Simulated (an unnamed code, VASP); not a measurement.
CoSi2: VASP beside the unnamed code

```
Co Si
1.0
     0.00000    2.88561    2.25078
     2.88561    0.00000    2.25078
     2.88561    2.88561    0.00000
Co Si
1 2
Direct
  0.00000 0.00000 0.00000
  0.25000 0.25000 0.25000
  0.75000 0.75000 0.75000
```

Alike in both runs: task single point; functional PBEsol; k mesh 18 × 18 × 18; occupations gaussian, width 0.15 eV; no spin polarisation.

|  | VASP | unnamed code |
| --- | --- | --- |
| version | VASP 6.6.1 | unnamed code |
| potentials or method | VASP PAW PBE potentials, release 64 (Co, Si) | scalar-relativistic, plane waves, PAW |
| plane-wave cutoff (eV) | 520 | 420 |
| valence electrons in the cell | 17 | 25 |

```csv
,VASP,unnamed code,unnamed code less VASP
gap on the k mesh at the Fermi level (eV),none,none,-
pressure (GPa),6.9,6.8,-0.13
"traceless stress, the component that is largest in VASP (GPa)",34.44,34.39,-0.045
```

VASP's potentials were made for PBE, not for PBEsol. A gap of «none» marks a metal or a gap that the smearing closes. VASP's potentials hold 17 valence electrons a cell and the unnamed code's 25, so a difference there can come from the potentials and not from the codes.

How long it took:

|  | VASP | unnamed code |
| --- | --- | --- |
| wall time | not given | 7.9 s |
| run on | 1 core | 1 thread |
| processor | Intel Xeon Platinum 8488C (Sapphire Rapids) | Intel Xeon 6975P-C (Granite Rapids) |
| launch command | `mpirun -np 1 vasp_std > vasp.out` | `dft run input.yaml --threads 1 --pin off --max-ram 2560MiB --backend cpu --events-out ev --progress --plain --runs-dir out` |

Each run was timed once on a shared host, so it is rough. A time includes anything else that the run computed. The unnamed code was a development build. These times show the scale of the cost.
